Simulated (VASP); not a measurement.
# In4Sb3As (P-4m2) in VASP: a series of runs

The runs below take In4Sb3As through single point, with r2SCAN, PBE.

All numbers are computed with VASP 6.6.1; they aren't measurements. Logs are shortened: lines on timing, memory, paths and dates and some standing lists are left out, and cuts for length are marked.

**1. The cell of the first run**

Symmetry: P-4m2, No. 115, tetragonal system. The conventional cell has a = 4.564 Å, b = 4.564 Å, c = 12.871 Å, α = 90.00°, β = 90.00°, γ = 90.00°. Within 3.6 Å of As (site symmetry -4m2) lie 4 In at 2.70 Å. Within 3.6 Å of In (site symmetry 2mm) lie 2 As at 2.70 Å and 2 Sb at 2.82 Å. In (site symmetry 2mm) has 4 Sb at 2.82 to 2.83 Å within 3.7 Å. Sb (site symmetry 2mm) has 4 In at 2.82 Å within 3.7 Å. Within 3.7 Å of Sb (site symmetry -4m2) lie 4 In at 2.83 Å.

**2. Single point, r2SCAN**

Input file POSCAR:

```
In4Sb3As
1.0
    4.5638345239      0.0000000000      0.0000000000
    0.0000000000      4.5638345239      0.0000000000
    0.0000000000      0.0000000000     12.8713213282
As In Sb
1 4 3
Direct
    0.0000000000      0.0000000000      0.0000000000
    0.0000000000      0.5000000000      0.8876518374
    0.5000000000      0.0000000000      0.6294370929
    0.0000000000      0.5000000000      0.3705629071
    0.5000000000      0.0000000000      0.1123481626
    0.5000000000      0.5000000000      0.7584818487
    0.0000000000      0.0000000000      0.5000000000
    0.5000000000      0.5000000000      0.2415181513
```

Input file INCAR.step1:

```
SYSTEM = In4Sb3As
ALGO     = Normal         ! electronic algorithm
EDIFF    = 1E-4           ! SCF threshold, eV
ENCUT    = 520            ! plane-wave cutoff, eV
GGA      = PE             ! functional
ISMEAR   = -1             ! smearing method
LASPH    = .True.         ! aspherical terms in the spheres
LCHARG   = .False.        ! write CHGCAR
LREAL    = .False.        ! projectors in reciprocal space
LWAVE    = .True.         ! write WAVECAR
NBANDS   = 46             ! bands
NELM     = 100            ! most SCF steps
PREC     = Accurate       ! precision mode
SIGMA    = 0.02           ! smearing width, eV
```

Input file INCAR.step2:

```
SYSTEM = In4Sb3As
ALGO     = Normal         ! electronic algorithm
EDIFF    = 1E-7           ! SCF threshold, eV
ENCUT    = 520            ! plane-wave cutoff, eV
ISIF     = 2              ! what is computed and relaxed
ISMEAR   = -1             ! smearing method
ISTART   = 1            
LASPH    = .True.         ! aspherical terms in the spheres
LCHARG   = .False.        ! write CHGCAR
LMIXTAU  = .True.       
LREAL    = .False.        ! projectors in reciprocal space
LWAVE    = .False.        ! write WAVECAR
METAGGA  = R2SCAN         ! meta-GGA
NBANDS   = 46             ! bands
NELM     = 100            ! most SCF steps
PREC     = Accurate       ! precision mode
SIGMA    = 0.02           ! smearing width, eV
```

Input file KPOINTS:

```
k-points
0
Gamma
  6 6 2
  0 0 0
```

Potentials or basis: VASP PAW PBE potentials, release 64 (As, In_d, Sb).

On the command line:

```sh
> cat potpaw_PBE.64/As/POTCAR potpaw_PBE.64/In_d/POTCAR potpaw_PBE.64/Sb/POTCAR > POTCAR
> cp INCAR.step1 INCAR
> mpirun -np 1 vasp_std > vasp.out
> cp INCAR.step2 INCAR
> mpirun -np 1 vasp_std > vasp.out
```

OUTCAR:

```text
SYSTEM = In4Sb3As
   EDIFF = 1E-7
   ENCUT = 520
   ISIF = 2
   ISMEAR = -1
   ISTART = 1
   LASPH = .True.
   LREAL = .False.
   METAGGA = R2SCAN
   NELM = 100
   PREC = Accurate

 ion  position               nearest neighbor table
   1  0.000  0.000  0.000-   2 2.70   5 2.70   2 2.70   5 2.70
   2  0.000  0.500  0.888-   1 2.70   1 2.70   6 2.82   6 2.82
   3  0.500  0.000  0.629-   6 2.82   6 2.82   7 2.83   7 2.83
   4  0.000  0.500  0.371-   8 2.82   8 2.82   7 2.83   7 2.83
   5  0.500  0.000  0.112-   1 2.70   1 2.70   8 2.82   8 2.82
   6  0.500  0.500  0.758-   3 2.82   3 2.82   2 2.82   2 2.82
   7  0.000  0.000  0.500-   3 2.83   4 2.83   4 2.83   3 2.83
   8  0.500  0.500  0.242-   4 2.82   4 2.82   5 2.82   5 2.82

  LATTYP: Found a simple tetragonal cell.
 ALAT       =     4.5638345239
 C/A-ratio  =     2.8202865947

  Lattice vectors:

 A1 = (   4.5638345239,   0.0000000000,   0.0000000000)
 A2 = (   0.0000000000,   4.5638345239,   0.0000000000)
 A3 = (   0.0000000000,   0.0000000000,  12.8713213282)

Analysis of symmetry for initial positions (statically):
=====================================================================
 Subroutine PRICEL returns:
 Original cell was already a primitive cell.

 Routine SETGRP: Setting up the symmetry group for a
 simple tetragonal supercell.

 Subroutine GETGRP returns: Found  8 space group operations
 (whereof  8 operations were pure point group operations)
 out of a pool of 16 trial point group operations.

The static configuration has the point symmetry D_2d.

Analysis of symmetry for dynamics (positions and initial velocities):
=====================================================================
 Subroutine PRICEL returns:
 Original cell was already a primitive cell.

 Routine SETGRP: Setting up the symmetry group for a
 simple tetragonal supercell.

 Subroutine GETGRP returns: Found  8 space group operations
 (whereof  8 operations were pure point group operations)
 out of a pool of 16 trial point group operations.

The dynamic configuration has the point symmetry D_2d.

 Subroutine INISYM returns: Found  8 space group operations
 (whereof  8 operations are pure point group operations),
 and found     1 'primitive' translations

----------------------------------------------------------------------------------------
[... 102 lines left out ...]
   EDIFFG = 0.1E-05   stopping-criterion for IOM
   NSW    =      0    number of steps for IOM
   IBRION =     -1    ionic relax: 0-MD 1-quasi-New 2-CG
   NFREE  =      0    steps in history (QN), initial steepest desc. (CG)
   ISIF   =      2    stress and relaxation
   ISYM   =      2    0-nonsym 1-usesym 2-fastsym
   POTIM  = 0.5000    time-step for ionic-motion
   TEBEG  =    0.0;   TEEND  =   0.0 temperature during run
   PSTRESS=    0.0 pullay stress
   NELECT =      72.0000    total number of electrons
   NUPDOWN=      -1.0000    fix difference up-down
   EMIN   =  10.00;   EMAX   =-10.00  energy-range for DOS
   EFERMI =   0.00;   METHOD = LEGACY
   ISMEAR =    -1;   SIGMA  =   0.02  broadening in eV -4-tet -1-fermi 0-gaus
   EFERMI_NEDOS =   21; number of points for ismear=-14 and -15
   IALGO  =     38    algorithm
   IMIX   =      4    mixing-type and parameters
     AMIX     =   0.40;   BMIX     =  1.00
     AMIX_MAG =   1.60;   BMIX_MAG =  1.00
  volume/ion in A,a.u.               =      33.51       226.15
  Fermi-wavevector in a.u.,A,eV,Ry     =   1.056229  1.995983 15.178923  1.115619
  Thomas-Fermi vector in A             =   2.191457
   LORBIT       =      0    0 simple, 1 ext, 2 COOP (PROOUT), +10 PAW based schemes
   METAGGA = R2SCAN    functional components
   LHFCALC =     F    Hartree Fock is set to
   AEXX    =    0.0000 exact exchange contribution
   IVDW    =     0    specifies the selected vdW correction
   LEPSILON=     F    determine dielectric tensor
   LRPA    =     F    only Hartree local field effects (RPA)
 non-spin polarized calculation
  energy-cutoff  :      520.00
  volume of cell :      268.09
 maximum number of plane-waves:      7270
 NGX is ok and might be reduce to    36
   NGX = 17   NGY = 17   NGZ = 47

 number of electron      72.0000001 magnetization

 Free energy of the ion-electron system (eV)
  ---------------------------------------------------
  ext. energy  EPLUGINS =         0.00000000
  ---------------------------------------------------
  free energy    TOTEN  =      -184.20742206 eV

  energy without entropy =     -184.20641305  energy(sigma->0) =     -184.20691755

 E-fermi :   4.4739     XC(G=0):  -9.1844

 val. band max:        4.4697902012   @ k =   0.0000   0.0000   0.0000
 cond. band min:       5.0368852511   @ k =   0.5000   0.0000   0.0000
 fundamental gap:      0.5670950499
 Fermi energy:         4.4738650417

 k-point     1 :       0.0000    0.0000    0.0000
  band No.  band energies     occupation
      1     -10.6671      2.00000
      2     -10.5862      2.00000
      3     -10.5836      2.00000
      4     -10.5653      2.00000
      5     -10.5653      2.00000
      6     -10.5392      2.00000
[... 969 lines left out ...]
     45      11.2223      0.00000
     46      11.2609      0.00000

------------------------ aborting loop because EDIFF is reached ----------------------------------------

  FORCE on cell =-STRESS in cart. coord.  units (eV):
  Direction    XX          YY          ZZ          XY          YZ          ZX
  --------------------------------------------------------------------------------------
  -------------------------------------------------------------------------------------
  Total       -0.0053284     -0.0053284     -0.0119918      0.0000000      0.0000000     -0.0000000
  in kB       -0.0318440     -0.0318440     -0.0716656      0.0000000      0.0000000     -0.0000000
  external PRESSURE =      -0.0451179 kB  Pullay stress =       0.0000000 kB

 VOLUME and BASIS-vectors are now :
 -----------------------------------------------------------------------------
  energy-cutoff  :      520.00
  volume of cell :      268.09
      direct lattice vectors                 reciprocal lattice vectors
     4.563834524  0.000000000  0.000000000     0.219113992  0.000000000  0.000000000
     0.000000000  4.563834524  0.000000000     0.000000000  0.219113992  0.000000000
     0.000000000  0.000000000 12.871321328     0.000000000  0.000000000  0.077692101

 POSITION                                       TOTAL-FORCE (eV/Angst)
 -----------------------------------------------------------------------------------
      0.00000      0.00000      0.00000         0.000000      0.000000      0.000000
      0.00000      2.28192     11.42525         0.000000      0.000000     -0.001414
      2.28192      0.00000      8.10169         0.000000     -0.000000      0.000323
      0.00000      2.28192      4.76963         0.000000      0.000000     -0.000323
      2.28192      0.00000      1.44607        -0.000000     -0.000000      0.001414
      2.28192      2.28192      9.76266         0.000000     -0.000000      0.000285
      0.00000      0.00000      6.43566         0.000000      0.000000      0.000000
      2.28192      2.28192      3.10866         0.000000      0.000000     -0.000285
 -----------------------------------------------------------------------------------
    total drift:                                0.000000      0.000000      0.000000

  FREE ENERGIE OF THE ION-ELECTRON SYSTEM (eV)
  ---------------------------------------------------
  free  energy   TOTEN  =      -184.2074220644 eV

  energy  without entropy=     -184.2064130452  energy(sigma->0) =     -184.20691755
```

OUTCAR.step1:

```text
SYSTEM = In4Sb3As
   EDIFF = 1E-4
   ENCUT = 520
   GGA = PE
   ISMEAR = -1
   LASPH = .True.
   LREAL = .False.
   NELM = 100
[... 1216 lines left out ...]
      2.28192      2.28192      9.76266        -0.000000      0.000000     -0.006570
      0.00000      0.00000      6.43566         0.000000     -0.000000      0.000000
      2.28192      2.28192      3.10866        -0.000000     -0.000000      0.006570
 -----------------------------------------------------------------------------------
    total drift:                                0.000000      0.000000      0.000000

  FREE ENERGIE OF THE ION-ELECTRON SYSTEM (eV)
  ---------------------------------------------------
  free  energy   TOTEN  =       -28.3942894012 eV

  energy  without entropy=      -28.3932831971  energy(sigma->0) =      -28.39378630
```

OSZICAR.step1:

```text
N       E                     dE             d eps       ncg     rms          rms(c)
DAV:   1     0.655847817008E+03    0.65585E+03   -0.30976E+04  1840   0.163E+03
DAV:   2     0.501514571253E+02   -0.60570E+03   -0.59193E+03  1862   0.418E+02
DAV:   3    -0.247047446740E+02   -0.74856E+02   -0.72784E+02  2162   0.166E+02
DAV:   4    -0.288118045206E+02   -0.41071E+01   -0.40888E+01  2268   0.397E+01
DAV:   5    -0.289731977354E+02   -0.16139E+00   -0.16134E+00  2506   0.780E+00    0.845E+00
DAV:   6    -0.284311024930E+02    0.54210E+00   -0.10328E+00  2524   0.913E+00    0.480E+00
DAV:   7    -0.283959836164E+02    0.35119E-01   -0.67451E-01  2680   0.419E+00    0.109E+00
DAV:   8    -0.283902536121E+02    0.57300E-02   -0.83685E-02  2424   0.240E+00    0.676E-01
DAV:   9    -0.283927791837E+02   -0.25256E-02   -0.11899E-02  2260   0.463E-01    0.407E-01
DAV:  10    -0.283939121557E+02   -0.11330E-02   -0.28536E-03  2324   0.358E-01    0.124E-01
DAV:  11    -0.283942526310E+02   -0.34048E-03   -0.73159E-04  1788   0.132E-01    0.359E-02
DAV:  12    -0.283942894012E+02   -0.36770E-04   -0.93621E-05  1426   0.622E-02
   1 F= -.28394289E+02 E0= -.28393786E+02  d E =-.100620E-02
```

Run time: 9.9 min. Hardware: 1 thread of Intel Xeon Platinum 8559C (Emerald Rapids), shared host; peak memory 0.51 GiB.

What came out:

```yaml
Free_energy: -184.2074 eV
Pressure: 0.0 GPa
Band_gap_on_the_k_mesh: zero (filled and empty bands touch)
```

Caveat: semilocal functionals underestimate gaps, and a narrow one can read as zero; the PAW data sets were made with another functional, which shifts forces and pressure a little; spin-orbit coupling is left out, which moves the levels of the heavy elements.

**3. Single point, PBE**

Input file INCAR:

```
ALGO = Normal
EDIFF = 1E-6
ENCUT = 520
GGA = PE
ISIF = 2
ISMEAR = -1
LASPH = True
LCHARG = False
LREAL = False
LWAVE = False
NBANDS = 46
NELM = 100
PREC = Accurate
SIGMA = 0.02
```

Input file KPOINTS:

```
k-points
0
Gamma
  6 6 2
```

POSCAR is that of step 2.

Potentials or basis: VASP PAW PBE potentials, release 64 (As, In_d, Sb).

On the command line:

```sh
> cat potpaw_PBE.64/As/POTCAR potpaw_PBE.64/In_d/POTCAR potpaw_PBE.64/Sb/POTCAR > POTCAR
> mpirun -np 1 vasp_std > vasp.out
```

It took 4.1 min on 1 thread of Oxide Virtual Turin-like, shared host; peak memory 0.44 GiB.

It converged, with:

| Property | Result |
| --- | --- |
| Free energy | -28.3943 eV |
| Pressure | 1.5 GPa |
| Largest force | 0.007 eV/Å |
| Band gap on the k mesh | zero (filled and empty bands touch) |

Forces on the atoms (eV/Å):
```
As   0.000  0.000  0.000
In   0.000  0.000 -0.007
In   0.000  0.000 -0.001
In   0.000  0.000  0.001
In   0.000  0.000  0.007
Sb   0.000  0.000 -0.007
Sb   0.000  0.000  0.000
Sb   0.000  0.000  0.007
```

Levels at points of the mesh, in eV from the Fermi level:
| k point | band 33 | band 34 | band 35 | band 36 | band 37 | band 38 | band 39 | band 40 |
| --- | --- | --- | --- | --- | --- | --- | --- | --- |
| (0.00, 0.00, 0.00) | -1.23 | -0.49 | -0.05 | 0.00 | 0.00 | 1.33 | 1.43 | 1.69 |
| (0.50, 0.00, 0.00) | -0.98 | -0.88 | -0.85 | -0.81 | 0.28 | 0.70 | 1.89 | 2.23 |
| (0.50, 0.50, 0.00) | -2.24 | -2.19 | -2.19 | -2.13 | 1.35 | 1.46 | 1.46 | 1.47 |
| (0.00, 0.00, 0.50) | -0.65 | -0.65 | -0.40 | -0.40 | 1.16 | 1.18 | 1.54 | 1.57 |
| (0.50, 0.00, 0.50) | -1.55 | -0.86 | -0.85 | -0.84 | 1.01 | 1.50 | 1.56 | 1.67 |
| (0.50, 0.50, 0.50) | -2.48 | -2.48 | -2.41 | -2.36 | 2.14 | 2.14 | 2.17 | 2.19 |

Caveat: semilocal functionals underestimate gaps, and a narrow one can read as zero; spin-orbit coupling is left out, which moves the levels of the heavy elements.

The gap in the log of VASP goes by the Fermi energy; the results here count the filled bands.